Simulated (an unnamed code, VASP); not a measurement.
## Two plane-wave programs on TiAl2

File INCAR:

```
SYSTEM = TiAl2
PREC = Accurate
ENCUT = 520
EDIFF = 1E-7
ISMEAR = 0
SIGMA = 0.1
LREAL = .False.
LASPH = .True.
NELM = 80
ALGO = Fast
ISIF = 2
LWAVE = .False.
LCHARG = .False.
GGA = PS
NBANDS = 27
```

File KPOINTS:

```
Automatic mesh
0
Gamma
  10 10 10
  0 0 0
```

File POSCAR:

```
TiAl2
1.0
    1.9662829039     -6.0750837626      0.0000000000
    1.9662829039      6.0750837626      0.0000000000
    0.0000000000      0.0000000000      4.0084940771
Ti Al
2 4
Direct
    0.6560495652      0.3439504348      0.0000000000
    0.3439504348      0.6560495652      0.0000000000
    0.0000000000      0.0000000000      0.0000000000
    0.8270885008      0.1729114992      0.5000000000
    0.1729114992      0.8270885008      0.5000000000
    0.5000000000      0.5000000000      0.5000000000
```

Input for the unnamed code:

```yaml
crystal:
  lattice:
    - [1.9662829039, -6.0750837626, 0.0]
    - [1.9662829039, 6.0750837626, 0.0]
    - [0.0, 0.0, 4.0084940771]
  atoms:
    - { symbol: Ti, position: [0.6560495652, 0.3439504348, 0.0] }
    - { symbol: Ti, position: [0.3439504348, 0.6560495652, 0.0] }
    - { symbol: Al, position: [0.0, 0.0, 0.0] }
    - { symbol: Al, position: [0.8270885008, 0.1729114992, 0.5] }
    - { symbol: Al, position: [0.1729114992, 0.8270885008, 0.5] }
    - { symbol: Al, position: [0.5, 0.5, 0.5] }
basis:
  ecutwfc: 420
kpoints:
  mp_grid: { grid: [10, 10, 10] }
  band_path:
    path:
      - [[0.0, 0.0, 0.0], [-0.5, 0.5, 0.0], [-0.27618952, 0.72381048, 0.0]]
      - [[0.27618952, 0.27618952, 0.0], [0.0, 0.0, 0.0], [0.0, 0.0, 0.5], [0.27618952, 0.27618952, 0.5]]
      - [[-0.27618952, 0.72381048, 0.5], [-0.5, 0.5, 0.5], [-0.5, 0.5, 0.0]]
      - [[0.0, 0.0, 0.0], [0.0, 0.5, 0.0], [0.0, 0.5, 0.5], [0.0, 0.0, 0.5], [-0.5, 0.5, 0.5]]
    npoints: 14
hamiltonian:
  xc: pbesol
scf:
  occupations: { method: gaussian, width: 0.1 }
  n_extra_bands: 15
output:
  forces: true
  stress: true
  eigenvalues: true
  populations: true
  dos: { projected: true, de: 0.02, nscf_kmesh: { grid: [12, 12, 12] } }
  bader: true
  write_density: true
  write_potential: true
  elf: true
  volumetric_format: npy
```

Alike in both runs: task single point; functional PBEsol; k mesh 10 × 10 × 10; occupations gaussian, width 0.1 eV; no spin polarisation.

|  | VASP | unnamed code |
| --- | --- | --- |
| version | VASP 6.6.1 | unnamed code |
| potentials or method | VASP PAW PBE potentials, release 64 (Ti_sv, Al), cutoff 520 eV | scalar-relativistic, plane waves, PAW |
| valence electrons in the cell | 36 | 36 |

|  | VASP | unnamed code | unnamed code less VASP |
| --- | --- | --- | --- |
| gap on the k mesh at the Fermi level (eV) | none | none | - |
| pressure (GPa) | -2.7 | -2.8 | -0.09 |
| traceless stress, the component that is largest in VASP (GPa) | -0.05 | -0.04 | +0.008 |
| rms of the force components (eV/Å) | 0.009 | 0.010 | +0.0010 |

VASP's potentials were made for PBE, not for PBEsol. Atom by atom the forces differ by 0.002 eV/Å (rms over components). A gap of «none» marks a metal or a gap that the smearing closes. With one functional, cell and mesh, what is left measures potentials, basis and numerics.

Cost of the runs:

|  | unnamed code | VASP |
| --- | --- | --- |
| wall time | 142 s | not given |
| run on | 1 thread | 1 core |
| processor | Arm Neoverse V1 | Intel Xeon Platinum 8488C (Sapphire Rapids) |
| launch command | `dft run input.yaml --threads 1 --pin off --max-ram 2560MiB --backend cpu --events-out ev --progress --plain --runs-dir out` | `mpirun -np 1 vasp_std > vasp.out` |

Each run was timed once on a shared host, so it is rough. A time includes anything else that the run computed. The unnamed code was a development build. These times show the scale of the cost.
